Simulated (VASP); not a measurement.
A run of VASP 6.6.1 is set up as follows.

INCAR

```
  ALGO = Normal
  EDIFF = 1E-7
  ENCUT = 520
  GGA = PE
  ISIF = 2
  ISMEAR = 0
  ISPIN = 2
  LASPH = True
  LCHARG = False
  LMAXMIX = 6
  LORBIT = 11
  LREAL = False
  LWAVE = False
  MAGMOM = -7 -7 0 0 0 0
  NBANDS = 56
  NELM = 150
  PREC = Accurate
  SIGMA = 0.1
```

File KPOINTS:

```
k-points
0
Gamma
  6 6 2
```

The input POSCAR:

```
GdCuPb
1.0
    4.5831210000      0.0000000000      0.0000000000
   -2.2915600000      3.9690990000      0.0000000000
    0.0000000000      0.0000000000      7.5941780000
Gd Cu Pb
2 2 2
Direct
    0.0000000000      0.0000000000      0.5000000000
    0.0000000000      0.0000000000      0.0000000000
    0.3333330000      0.6666670000      0.2500000000
    0.6666670000      0.3333330000      0.7500000000
    0.3333330000      0.6666670000      0.7500000000
    0.6666670000      0.3333330000      0.2500000000
```

Potentials or basis: VASP PAW PBE potentials, release 64 (Gd, Cu, Pb_d).

Launch:

```sh
$ cat potpaw_PBE.64/Gd/POTCAR potpaw_PBE.64/Cu/POTCAR potpaw_PBE.64/Pb_d/POTCAR > POTCAR
$ mpirun -np 1 vasp_std > vasp.out
```

Q: What does it give for the net moment?

A: -14.20 μB per cell.

Q: Predict the site moments.

A: Gd -6.80; Cu -0.00; Pb +0.03 μB.

Q: Predict the pressure.

A: 1.9 GPa.

Stress tensor (GPa, compression positive):
```
2.32 0.00 0.00
0.00 2.32 0.00
0.00 0.00 1.10
```

Caveat: the k points lie up to 0.41 Å⁻¹ apart. The state reached can hang on the start; a lower one may exist.

Time and hardware: the PBE single point behind this (6 atoms in its input) took 7.4 min (wall time) on one MPI rank of Intel Xeon Platinum 8488C (Sapphire Rapids). The host was shared, so the time is rough.
